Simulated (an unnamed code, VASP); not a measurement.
**AlN in VASP and in the unnamed code**

File INCAR:

```
SYSTEM = AlN
  ALGO = Normal
  DIPOL = 0.5 0.5 0.500
  EDIFF = 1E-6
  ENCUT = 520
  GGA = PE
  GGA_COMPAT = .False.
  IDIPOL = 3
  ISIF = 2
  ISMEAR = 0
  LASPH = .True.
  LCHARG = .False.
  LDIPOL = .True.
  LREAL = .False.
  LWAVE = .False.
  NBANDS = 11
  NELM = 120
  NELMDL = -8
  PREC = Accurate
  SIGMA = 0.02
```

Contents of KPOINTS:

```
k-points
0
Gamma
  9 9 1
  0 0 0
```

Contents of POSCAR:

```
AlN
1.0
    3.1320000000      0.0000000000      0.0000000000
   -1.5660000000      2.7123915646      0.0000000000
    0.0000000000      0.0000000000     28.0000000000
Al N
1 1
Direct
    0.3333333333      0.6666666667      0.5051071429
    0.6666666667      0.3333333333      0.4948928571
```

Input for the unnamed code:

```yaml
crystal:
  lattice:
    - [3.132, 0.0, 0.0]
    - [-1.566, 2.7123915646, 0.0]
    - [0.0, 0.0, 28.0]
  atoms:
    - { symbol: Al, position: [0.3333333333, 0.6666666667, 0.5051071429] }
    - { symbol: "N", position: [0.6666666667, 0.3333333333, 0.4948928571] }
  periodic: [true, true, false]
basis:
  ecutwfc: 420
kpoints:
  mp_grid: { grid: [9, 9, 1] }
hamiltonian:
  xc: pbe
  pseudopotentials: { kind: paw, paw: { folder: soft_1 } }
scf:
  occupations: { method: gaussian, width: 0.02 }
output:
  forces: true
  stress: true
  eigenvalues: true
```

Alike in both runs: task single point; functional PBE; k mesh 9 × 9 × 1; occupations gaussian, width 0.02 eV; no spin polarisation.

|  | VASP | unnamed code |
| --- | --- | --- |
| version | VASP 6.6.1 | unnamed code |
| potentials or method | VASP PAW PBE potentials, release 64 (Al, N), cutoff 520 eV | scalar-relativistic, plane waves, PAW |
| valence electrons in the cell | 8 | 8 |

```csv
,VASP,unnamed code,unnamed code less VASP
gap on the k mesh at the Fermi level (eV),2.35,2.35,+0.002
least direct gap on the mesh (eV),2.87,2.87,0.000
rms of the force components (eV/Å),0.967,0.961,-0.0066
```

Atom by atom the forces differ by 0.007 eV/Å (rms over components). With one functional, cell and mesh, what is left measures potentials, basis and numerics.

How long it took:

- unnamed code: 3.7 s of wall time on 1 thread of an Arm Neoverse V2, started by `dft run input.yaml --threads 1 --pin off --max-ram 3072MiB --backend cpu --events-out ev --progress --plain --runs-dir out`.

Each run was timed once on a host shared with other jobs, which can slow it. A time includes anything else that the run computed. The unnamed code was a development build. These times show the scale of the cost.
